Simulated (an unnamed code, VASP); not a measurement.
**Ge3Pd: VASP beside the unnamed code**

```
Ge Pd
1.0
     4.12728    0.00000    0.00000
     0.00000    4.12728    0.00000
     0.00000    0.00000    4.27475
Ge Pd
3 1
Direct
  0.50000 0.00000 0.11504
  0.00000 0.50000 0.11504
  0.00000 0.00000 0.66217
  0.50000 0.50000 0.51305
```

Alike in both runs: functional PBE; k mesh 12 × 12 × 10; occupations gaussian, width 0.1 eV; no spin polarisation.

The unnamed code relaxed the structure, and its values are those at the end. VASP's run is a single point on that final structure, the one shown.

|  | VASP | unnamed code |
| --- | --- | --- |
| version | VASP 6.6.1 | unnamed code |
| potentials or method | VASP PAW PBE potentials, release 64 (Ge_d, Pd) | scalar-relativistic, plane waves, PAW |
| plane-wave cutoff (eV) | 520 | 420 |
| valence electrons in the cell | 52 | 60 |

|  | VASP | unnamed code | unnamed code less VASP |
| --- | --- | --- | --- |
| gap on the k mesh at the Fermi level (eV) | none | none | - |
| pressure (GPa) | -0.1 | 0.0 | +0.06 |
| rms of the force components (eV/Å) | 0.003 | 0.001 | -0.0025 |

A gap of «none» marks a metal or a gap that the smearing closes. With one functional, cell and mesh, what is left measures potentials, basis and numerics. VASP's potentials hold 52 valence electrons a cell and the unnamed code's 60, so a difference there can come from the potentials and not from the codes.

Cost of the runs:

|  | VASP | unnamed code |
| --- | --- | --- |
| wall time | not given | 12 min |
| run on | 1 core | 1 thread |
| processor | Intel Xeon 6975P-C (Granite Rapids) | Arm Neoverse V1 |
| launch command | `mpirun -np 1 vasp_std > vasp.out` | `dft run input.yaml --threads 1 --pin off --max-ram 2560MiB --backend cpu --events-out ev --progress --plain --runs-dir out` |

Each run was timed once on a host shared with other jobs, which can slow it. The unnamed code's time covers its whole relaxation, of 14 steps. The unnamed code was a development build. These times show the scale of the cost.
